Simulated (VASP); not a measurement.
Set up this calculation in VASP 6.6.1, as the native input.

```yaml
Task: single point
Functional: r2SCAN
Potentials_or_basis: VASP PAW PBE potentials, release 64 (Cu)
Cutoff: 660 eV
k_mesh: 8 × 8 × 8
Occupations: fermi-dirac, width 0.05 eV
Spin: no spin polarisation
Dipole_correction: no
Further_INCAR_settings: ALGO = Normal; EDIFF = 1e-06; NBANDS = 12
```

Cu:

```xyz
1
Lattice="0.0000 1.8075 1.8075 1.8075 0.0000 1.8075 1.8075 1.8075 0.0000" Properties=species:S:1:pos:R:3 pbc="T T T"
Cu    0.0000    0.0000    0.0000
```

The input as run:

POSCAR

```
Cu
1.0
    0.0000000000      1.8075000000      1.8075000000
    1.8075000000      0.0000000000      1.8075000000
    1.8075000000      1.8075000000      0.0000000000
Cu
1
Direct
    0.0000000000      0.0000000000      0.0000000000
```

INCAR.step1

```
PREC = Accurate ; ENCUT = 660
ISMEAR = -1 ; SIGMA = 0.05
LREAL = F ; LASPH = T
NELM = 120 ; NBANDS = 12
GGA = PE ; ALGO = Normal
EDIFF = 1E-5 ; LWAVE = T
LCHARG = F ; GGA_COMPAT = F
```

INCAR.step2

```
PREC = Accurate ; ENCUT = 660
EDIFF = 1E-6 ; ISMEAR = -1
SIGMA = 0.05 ; LREAL = F
LASPH = T ; NELM = 120
ALGO = Normal ; ISIF = 2
LWAVE = F ; LCHARG = F
METAGGA = R2SCAN ; LMIXTAU = T
NBANDS = 12 ; ISTART = 1
GGA_COMPAT = F
```

KPOINTS

```
regular mesh
0
Gamma
  8 8 8
```

Potentials or basis: VASP PAW PBE potentials, release 64 (Cu).

Launch:

```sh
$ cat potpaw_PBE.64/Cu/POTCAR > POTCAR
$ cp INCAR.step1 INCAR
$ mpirun -np 1 vasp_std > vasp.out
$ cp INCAR.step2 INCAR
$ mpirun -np 1 vasp_std > vasp.out
```

Results of the run:

The pressure is -3.5 GPa and the band gap on the k mesh is zero (an odd number of electrons rules out a gap without spin polarisation).

Caveat: the k points lie up to 0.38 Å⁻¹ apart, too coarse for converged energies and pressures of a metal; the PAW data sets were made with another functional, which shifts forces and pressure a little.

It took 22 s on 1 thread of Intel Xeon 8481C, on a shared host, peak memory 0.14 GiB.
